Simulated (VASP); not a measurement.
# Rb in VASP: single point with PBE

Aim: the single point of Rb with PBE.

Everything below comes from runs of VASP 6.6.1. Logs are shortened: lines on timing, memory, paths and dates and some standing lists are left out, and cuts for length are marked.

**1. The cell of the first run**

The cell holds a sublattice, 2 atoms: a = 7.041 Å, b = 7.041 Å, c = 7.041 Å, α = 60.00°, β = 60.00°, γ = 60.00°.

**2. Single point, PBE**

INCAR

```
PREC = Accurate ; ENCUT = 400
EDIFF = 1E-6 ; ISMEAR = 0
SIGMA = 0.1 ; LREAL = F
LASPH = T ; NELM = 120
ALGO = Normal ; ISIF = 2
LWAVE = F ; LCHARG = F
GGA = PE ; NBANDS = 16
GGA_COMPAT = F
```

KPOINTS

```
regular mesh
0
Gamma
  6 6 6
```

POSCAR

```
Rb
1.0
    0.0000000000      4.9785000000      4.9785000000
    4.9785000000      0.0000000000      4.9785000000
    4.9785000000      4.9785000000      0.0000000000
Rb
2
Direct
    0.2500000000      0.2500000000      0.2500000000
    0.7500000000      0.7500000000      0.7500000000
```

Potentials or basis: VASP PAW PBE potentials, release 64 (Rb_sv).

Launch:

```console
$ cat potpaw_PBE.64/Rb_sv/POTCAR > POTCAR
$ mpirun -np 1 vasp_std > vasp.out
```

OUTCAR:

```text
PREC = Accurate
   ENCUT = 400
   EDIFF = 1E-6
   ISMEAR = 0
   LREAL = F
   LASPH = T
   NELM = 120
   ISIF = 2
   GGA = PE

 ion  position               nearest neighbor table
   1  0.250  0.250  0.250-   2 4.98   2 4.98   2 4.98   2 4.98   2 4.98   2 4.98
   2  0.750  0.750  0.750-   1 4.98   1 4.98   1 4.98   1 4.98   1 4.98   1 4.98

  LATTYP: Found a face centered cubic cell.
 ALAT       =     9.9570000000

  Lattice vectors:

 A1 = (   0.0000000000,   4.9785000000,   4.9785000000)
 A2 = (   4.9785000000,   0.0000000000,   4.9785000000)
 A3 = (   4.9785000000,   4.9785000000,   0.0000000000)

Analysis of symmetry for initial positions (statically):
=====================================================================
 Subroutine PRICEL returns following result:

  LATTYP: Found a simple cubic cell.
 ALAT       =     4.9785000000

  Lattice vectors:

 A1 = (  -4.9785000000,   0.0000000000,   0.0000000000)
 A2 = (   0.0000000000,   0.0000000000,   4.9785000000)
 A3 = (   0.0000000000,   4.9785000000,   0.0000000000)

   2 primitive cells build up your supercell.

 Routine SETGRP: Setting up the symmetry group for a
 face centered cubic supercell.

 Subroutine GETGRP returns: Found 48 space group operations
 (whereof 48 operations were pure point group operations)
 out of a pool of 48 trial point group operations.

The static configuration has the point symmetry O_h .

Analysis of symmetry for dynamics (positions and initial velocities):
=====================================================================
 Subroutine PRICEL returns following result:

  LATTYP: Found a simple cubic cell.
 ALAT       =     4.9785000000

  Lattice vectors:

 A1 = (  -4.9785000000,   0.0000000000,   0.0000000000)
 A2 = (   0.0000000000,   0.0000000000,   4.9785000000)
 A3 = (   0.0000000000,   4.9785000000,   0.0000000000)

   2 primitive cells build up your supercell.

 Routine SETGRP: Setting up the symmetry group for a
 face centered cubic supercell.

 Subroutine GETGRP returns: Found 48 space group operations
 (whereof 48 operations were pure point group operations)
[... 83 lines left out ...]
   ISTART =      0    job   : 0-new  1-cont  2-samecut
   ICHARG =      2    charge: 1-file 2-atom 10-const
   ISPIN  =      1    spin polarized calculation?
   LNONCOLLINEAR =      F non collinear calculations
   LSORBIT =      F    spin-orbit coupling
   LASPH  =      T    aspherical Exc in radial PAW
   ENCUT  =  400.0 eV  29.40 Ry    5.42 a.u.  11.48 11.48 11.48*2*pi/ulx,y,z
   NELM   =    120;   NELMIN=  2; NELMDL= -5     # of ELM steps
   EDIFF  = 0.1E-05   stopping-criterion for ELM
   LREAL  =      F    real-space projection
   EDIFFG = 0.1E-04   stopping-criterion for IOM
   NSW    =      0    number of steps for IOM
   IBRION =     -1    ionic relax: 0-MD 1-quasi-New 2-CG
   NFREE  =      0    steps in history (QN), initial steepest desc. (CG)
   ISIF   =      2    stress and relaxation
   ISYM   =      2    0-nonsym 1-usesym 2-fastsym
   POTIM  = 0.5000    time-step for ionic-motion
   TEBEG  =    0.0;   TEEND  =   0.0 temperature during run
   PSTRESS=    0.0 pullay stress
   NELECT =      18.0000    total number of electrons
   NUPDOWN=      -1.0000    fix difference up-down
   EMIN   =  10.00;   EMAX   =-10.00  energy-range for DOS
   EFERMI =   0.00;   METHOD = LEGACY
   ISMEAR =     0;   SIGMA  =   0.10  broadening in eV -4-tet -1-fermi 0-gaus
   EFERMI_NEDOS =   21; number of points for ismear=-14 and -15
   IALGO  =     38    algorithm
   IMIX   =      4    mixing-type and parameters
     AMIX     =   0.40;   BMIX     =  1.00
     AMIX_MAG =   1.60;   BMIX_MAG =  1.00
  volume/ion in A,a.u.               =     123.39       832.71
  Fermi-wavevector in a.u.,A,eV,Ry     =   0.684002  1.292576  6.365598  0.467858
  Thomas-Fermi vector in A             =   1.763528
   LORBIT       =      0    0 simple, 1 ext, 2 COOP (PROOUT), +10 PAW based schemes
   GGA     = PE    functional components
   LHFCALC =     F    Hartree Fock is set to
   AEXX    =    0.0000 exact exchange contribution
   IVDW    =     0    specifies the selected vdW correction
   LEPSILON=     F    determine dielectric tensor
   LRPA    =     F    only Hartree local field effects (RPA)
 non-spin polarized calculation
 Gauss-broadening in eV      SIGMA  =   0.10
  energy-cutoff  :      400.00
  volume of cell :      246.79
 maximum number of plane-waves:      4512
 NGX is ok and might be reduce to    48
   NGX = 23   NGY = 23   NGZ = 23

 number of electron      18.0000000 magnetization

 Free energy of the ion-electron system (eV)
  ---------------------------------------------------
  ext. energy  EPLUGINS =         0.00000000
  ---------------------------------------------------
  free energy    TOTEN  =        -1.61650190 eV

  energy without entropy =       -1.59595540  energy(sigma->0) =       -1.60622865

 E-fermi :  -0.5426     XC(G=0):  -4.7673

 val. band max:       -0.6625997023   @ k =  -0.3333   0.3333   0.0000
 cond. band min:      -0.5421675596   @ k =  -0.3333   0.3333   0.1667
 fundamental gap:      0.1204321427
 Fermi energy:        -0.5426170034

 k-point     1 :       0.0000    0.0000    0.0000
  band No.  band energies     occupation
      1     -29.7310      2.00000
      2     -29.7266      2.00000
      3     -13.8254      2.00000
      4     -13.8254      2.00000
      5     -13.8254      2.00000
      6     -13.7823      2.00000
[... 281 lines left out ...]
      3     -13.8361      2.00000
      4     -13.8329      2.00000
      5     -13.8181      2.00000
      6     -13.7912      2.00000
[... 8 lines left out ...]
     15       2.2369      0.00000
     16       2.6185      0.00000

------------------------ aborting loop because EDIFF is reached ----------------------------------------

  FORCE on cell =-STRESS in cart. coord.  units (eV):
  Direction    XX          YY          ZZ          XY          YZ          ZX
  --------------------------------------------------------------------------------------
  -------------------------------------------------------------------------------------
  Total       -0.4757314     -0.4757314     -0.4757314      0.0000000      0.0000000      0.0000000
  in kB       -3.0884946     -3.0884946     -3.0884946      0.0000000      0.0000000      0.0000000
  external PRESSURE =      -3.0884946 kB  Pullay stress =       0.0000000 kB

 VOLUME and BASIS-vectors are now :
 -----------------------------------------------------------------------------
  energy-cutoff  :      400.00
  volume of cell :      246.79
      direct lattice vectors                 reciprocal lattice vectors
     0.000000000  4.978500000  4.978500000    -0.100431857  0.100431857  0.100431857
     4.978500000  0.000000000  4.978500000     0.100431857 -0.100431857  0.100431857
     4.978500000  4.978500000  0.000000000     0.100431857  0.100431857 -0.100431857

 POSITION                                       TOTAL-FORCE (eV/Angst)
 -----------------------------------------------------------------------------------
      2.48925      2.48925      2.48925         0.000000      0.000000      0.000000
      7.46775      7.46775      7.46775        -0.000000     -0.000000     -0.000000
 -----------------------------------------------------------------------------------
    total drift:                               -0.000000     -0.000000      0.000000

  FREE ENERGIE OF THE ION-ELECTRON SYSTEM (eV)
  ---------------------------------------------------
  free  energy   TOTEN  =        -1.6165018956 eV

  energy  without entropy=       -1.5959554032  energy(sigma->0) =       -1.60622865
```

OSZICAR:

```text
N       E                     dE             d eps       ncg     rms          rms(c)
DAV:   1     0.105034253134E+03    0.10503E+03   -0.57982E+03   536   0.661E+02
DAV:   2     0.110499460259E+02   -0.93984E+02   -0.92260E+02   656   0.159E+02
DAV:   3    -0.515865282596E+00   -0.11566E+02   -0.11538E+02   768   0.515E+01
DAV:   4    -0.160159788955E+01   -0.10857E+01   -0.10853E+01   856   0.125E+01
DAV:   5    -0.161404857233E+01   -0.12451E-01   -0.12449E-01   760   0.118E+00    0.980E-01
DAV:   6    -0.161512766375E+01   -0.10791E-02   -0.36764E-03   752   0.328E-01    0.585E-01
DAV:   7    -0.161624868021E+01   -0.11210E-02   -0.46674E-03   688   0.377E-01    0.712E-02
DAV:   8    -0.161646958226E+01   -0.22090E-03   -0.42597E-04   696   0.119E-01    0.295E-02
DAV:   9    -0.161649490809E+01   -0.25326E-04   -0.20408E-05   880   0.261E-02    0.119E-02
DAV:  10    -0.161650046825E+01   -0.55602E-05   -0.96029E-06   704   0.135E-02    0.289E-03
DAV:  11    -0.161650175413E+01   -0.12859E-05   -0.15493E-06   576   0.586E-03    0.937E-04
DAV:  12    -0.161650189555E+01   -0.14142E-06   -0.17897E-07   456   0.232E-03
   1 F= -.16165019E+01 E0= -.16062286E+01  d E =-.205465E-01
```

It took 91 s on 1 thread of AMD EPYC 7R13, shared host; peak memory 0.28 GiB.

What came out:

| Item | Value |
| --- | --- |
| Free energy | -1.6165 eV |
| Pressure | -0.3 GPa |
| Band gap on the k mesh | zero (bands 9 and 10 overlap by 0.36 eV) |

The gap in the log of VASP goes by the Fermi energy; the results here count the filled bands.